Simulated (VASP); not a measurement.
Runs of VASP 6.6.1 on CuO. The structure is that of space group P4_2/mmc (No. 131), or close to it. The cells are those of the table. 

| level | potentials or basis | U | cell | cutoff (eV) | gap on the mesh (eV) | pressure (GPa) |
| --- | --- | --- | --- | --- | --- | --- |
| PBE | VASP PAW PBE potentials, release 64 (Cu_sv_GW, O_h) | - | a = 2.903, b = 2.903, c = 5.137 Å, angles 90.0, 90.0, 90.3°, 4 atoms | 1340 | none | (a) |
| PBE | VASP PAW PBE potentials, release 64 (Cu_sv_GW, O_h) | - | a = 2.950, b = 2.950, c = 5.149 Å, angles 90.0, 90.0, 90.1°, 4 atoms | 1340 | none | -0.1 |
| LDA+U | VASP PAW LDA potentials, release 64 (Cu_sv_GW, O) | Cu d U = 4.5 eV | a = 2.866, b = 2.866, c = 5.065 Å, angles 90.0, 90.0, 90.6°, 4 atoms | 820 | none | -2.9 |
| PBEsol+U | VASP PAW PBE potentials, release 64 (Cu_sv_GW, O) | Cu d U = 1.0 eV | a = 2.898, b = 2.898, c = 5.094 Å, angles 90.0, 90.0, 90.3°, 4 atoms | 820 | none | -1.3 |
| revPBE | VASP PAW PBE potentials, release 64 (Cu_sv_GW, O_h) | - | a = 2.979, b = 2.979, c = 5.180 Å, angles 90.0, 90.0, 90.1°, 4 atoms | 1340 | none | -0.2 |
| RPBE | VASP PAW PBE potentials, release 64 (Cu_sv_GW, O_h) | - | a = 2.991, b = 2.991, c = 5.192 Å, angles 90.0, 90.0, 90.1°, 4 atoms | 1340 | none | -0.2 |

Alike in all rows: task single point; no spin polarisation; k mesh 9 × 9 × 5; smearing fermi-dirac 0.05 eV.

Estimate the missing entries.

(a) 4.9.

Caveats: semilocal functionals often make such compounds metallic where correlation or magnetic order opens a gap, which also shifts bond lengths (at least some runs); the PAW data sets were made with another functional, which shifts forces and pressure a little (at least some runs); U without spin polarisation on a metal has little footing (at least some runs); the cell stands under pressure (at least some runs).

A gap of «none» marks levels without a gap at the run's occupations.

Wall-clock times with 4 atoms in the input: PBEsol+U single point, 2.7 min; LDA+U single point, 3.4 min; PBE single point (2 runs), 5.3 to 5.6 min each; RPBE single point, 7.9 min; revPBE single point, 9.2 min. They ran on one MPI rank of various AMD EPYC and Intel Xeon processors. Launch command: `mpirun -np 1 vasp_std > vasp.out`. This isn't a like-for-like benchmark. The hosts were shared with other jobs.
